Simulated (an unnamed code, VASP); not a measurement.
**Two plane-wave programs on W**

```
W
1.0
    -1.56747    1.56747    1.56747
     1.56747   -1.56747    1.56747
     1.56747    1.56747   -1.56747
W
1
Direct
  0.00000 0.00000 0.00000
```

Alike in both runs: functional LDA; k mesh 16 × 16 × 16; occupations gaussian, width 0.1 eV; no spin polarisation.

The unnamed code relaxed the structure, and its values are those at the end. VASP's run is a single point on that final structure, the one shown.

|  | VASP | unnamed code |
| --- | --- | --- |
| version | VASP 6.6.1 | unnamed code |
| potentials or method | VASP PAW LDA potentials, release 64 (W_sv), cutoff 520 eV | scalar-relativistic, plane waves, PAW |
| valence electrons in the cell | 14 | 14 |

```csv
,VASP,unnamed code,unnamed code less VASP
gap on the k mesh at the Fermi level (eV),none,none,-
pressure (GPa),1.9,0.0,-1.92
```

LDA's correlation is that of Perdew and Zunger in VASP and of Perdew and Wang (1992) in the unnamed code. A gap of «none» marks a metal or a gap that the smearing closes.

Spin-orbit coupling is off throughout.

Time and hardware:

- unnamed code: 1.3 s of wall time on 4 threads of an Intel Xeon 6975P-C (Granite Rapids), started by `dft run input.yaml --threads 4 --pin off --max-ram 10240MiB --backend cpu --events-out ev --progress --plain --runs-dir out`.

Each run was timed once on a shared host, so it is rough. The unnamed code's time covers its whole relaxation, of 4 steps. The unnamed code was a development build. These times show the scale of the cost.
